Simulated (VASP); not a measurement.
K2Pd:

```
CELL_PARAMETERS angstrom
5.66709 0.00000 0.00000
0.00000 5.66709 0.00000
0.00000 0.00000 3.66532
ATOMIC_POSITIONS crystal
K 0.00000 0.50000 0.50000
K 0.50000 0.00000 0.50000
Pd 0.00000 0.00000 0.00000
```

- Program: VASP 6.6.1
- Task: relaxation of cell and atoms
- Functional: LDA
- Potentials or basis: VASP PAW LDA potentials, release 64 (K_sv, Pd)
- Cutoff: 500 eV
- k mesh: 3 × 3 × 5
- Occupations: fermi-dirac, width 0.1 eV
- Spin: no spin polarisation

At the start: pressure -1.9 GPa; volume 39.24 Å³/atom.

Problem. Where does the relaxation end?

Solution. Over 13 steps the energy falls by 39.1 meV/atom and the volume is 33.85 Å³/atom (-13.7 %); space group P4/mmm (No. 123, to 0.1 Å) before and after.

Step by step:
```tsv
step	energy change (eV)	largest force (eV/Å)	pressure (GPa)	volume (Å³)
1	0.0000	0.0000	-1.86	117.72
2	-0.0758	0.0000	-1.23	110.14
3	-0.1143	0.0000	-0.21	102.21
4	-0.1152	0.0000	0.04	100.68
5	-0.1152	0.0000	-0.01	101.00
6	-0.1153	0.0000	-0.01	101.03
7	-0.1156	0.0000	-0.02	101.12
8	-0.1160	0.0000	-0.03	101.28
9	-0.1167	0.0000	-0.04	101.60
10	-0.1171	0.0000	-0.08	102.16
11	-0.1171	0.0000	-0.07	101.98
12	-0.1170	0.0000	0.11	100.95
13	-0.1172	0.0000	0.01	101.55
```

Final structure:
```cif
data_structure
_symmetry_space_group_name_H-M 'P 1'
_symmetry_Int_Tables_number 1
_cell_length_a 5.2541
_cell_length_b 5.2541
_cell_length_c 3.6787
_cell_angle_alpha 90.000
_cell_angle_beta 90.000
_cell_angle_gamma 90.000
_cell_volume 101.55
loop_
_atom_site_label
_atom_site_type_symbol
_atom_site_fract_x
_atom_site_fract_y
_atom_site_fract_z
_atom_site_occupancy
K1 K 0.00000 0.50000 0.50000 1
K2 K 0.50000 0.00000 0.50000 1
Pd1 Pd 0.00000 0.00000 0.00000 1
```

Caveat: the k points lie up to 0.40 Å⁻¹ apart in the final cell.

Cost: the LDA cell relaxation behind this (3 atoms in its input) took 3.6 min on one MPI rank of Intel Xeon 8481C. The command was `mpirun -np 1 vasp_std > vasp.out`. The host was shared with other jobs.
